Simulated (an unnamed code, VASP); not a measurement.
## One calculation of MgSe, two programs

INCAR

```
PREC = Accurate
ENCUT = 600
EDIFF = 1E-6
ISMEAR = -1
SIGMA = 0.02
LREAL = False
LASPH = True
NELM = 120
ALGO = Normal
ISIF = 2
LWAVE = False
LCHARG = True
GGA = PE
LELF = True
LVHAR = True
NBANDS = 11
GGA_COMPAT = False
```

File KPOINTS:

```
Automatic mesh
0
Gamma
  8 8 8
```

POSCAR

```
MgSe
1.0
    0.0000000000      2.7461741268      2.6846175000
    2.7461741268      0.0000000000      2.6846175000
    2.7461741268      2.7461741268      0.0000000000
Mg Se
1 1
Direct
    0.0000000000      0.0000000000      0.0000000000
    0.5000000000      0.5000000000      0.5000000000
```

Input for the unnamed code:

```yaml
crystal:
  lattice:
    - [0.0, 2.7461741268, 2.6846175]
    - [2.7461741268, 0.0, 2.6846175]
    - [2.7461741268, 2.7461741268, 0.0]
  atoms:
    - { symbol: Mg, position: [0.0, 0.0, 0.0] }
    - { symbol: Se, position: [0.5, 0.5, 0.5] }
kpoints:
  mp_grid: { grid: [8, 8, 8] }
scf:
  occupations: { method: fermi_dirac, width: 0.02 }
hamiltonian:
  xc: pbe
  pseudopotentials: { kind: all_electron, lapw: { basis_error: 0.0005 } }
output:
  forces: true
  stress: true
  eigenvalues: true
```

Change from the starting cell: z stretched by -1.5 % at fixed volume.

Alike in both runs: task single point; functional PBE; k mesh 8 × 8 × 8; occupations fermi-dirac, width 0.02 eV; no spin polarisation.

|  | VASP | unnamed code |
| --- | --- | --- |
| version | VASP 6.6.1 | unnamed code |
| potentials or method | VASP PAW PBE potentials, release 64 (Mg, Se), cutoff 600 eV | all-electron LAPW, scalar-relativistic |

The unnamed code gave:

* gap on the k mesh at the Fermi level (eV): 1.72
* pressure (GPa): 2.1
* traceless stress, the component that is largest in VASP (GPa): 1.49

Estimate VASP's values.

gap on the k mesh at the Fermi level (eV): 1.70; pressure (GPa): 2.0; traceless stress, the component that is largest in VASP (GPa): 1.48.

The unnamed code ran all-electron here, and VASP with PAW potentials.
